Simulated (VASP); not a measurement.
A run of VASP 6.6.1:

INCAR

```
SYSTEM = ZrSb4S3
PREC = Accurate
ENCUT = 500
EDIFF = 1E-6
ISMEAR = 0
SIGMA = 0.2
LREAL = .False.
LASPH = .True.
NELM = 120
ALGO = Normal
ISIF = 2
LWAVE = .False.
LCHARG = .True.
GGA = PE
LELF = .True.
LVHAR = .True.
NBANDS = 35
GGA_COMPAT = .False.
```

File KPOINTS:

```
regular mesh
0
Gamma
  3 3 3
  0 0 0
```

File POSCAR:

```
ZrSb4S3
1.0
    3.7530746033      2.1668386325      3.9613577807
   -3.7530746033      2.1668386325      3.9613577807
    0.0000000000     -4.3336772650      3.9613577807
Zr Sb S
1 4 3
Direct
    0.0000000000      0.0000000000      0.0000000000
    0.5000000000      0.5000000000      0.5000000000
    0.0000000000      0.0000000000      0.5000000000
    0.5000000000      0.0000000000      0.0000000000
    0.0000000000      0.5000000000      0.0000000000
    0.5000000000      0.5000000000      0.0000000000
    0.0000000000      0.5000000000      0.5000000000
    0.5000000000      0.0000000000      0.5000000000
```

Potentials or basis: VASP PAW PBE potentials, release 64 (Zr_sv, Sb, S).

The run is started by

```console
$ cat potpaw_PBE.64/Zr_sv/POTCAR potpaw_PBE.64/Sb/POTCAR potpaw_PBE.64/S/POTCAR > POTCAR
$ mpirun -np 1 vasp_std > vasp.out
```

Hardware: 1 thread of Intel Xeon 8481C, on a shared host.

How long does it take, and how much memory?

Wall time 86 s on 1 thread of Intel Xeon 8481C (shared host), peak memory 0.33 GiB. Counts: scf iterations 14, k points 6.
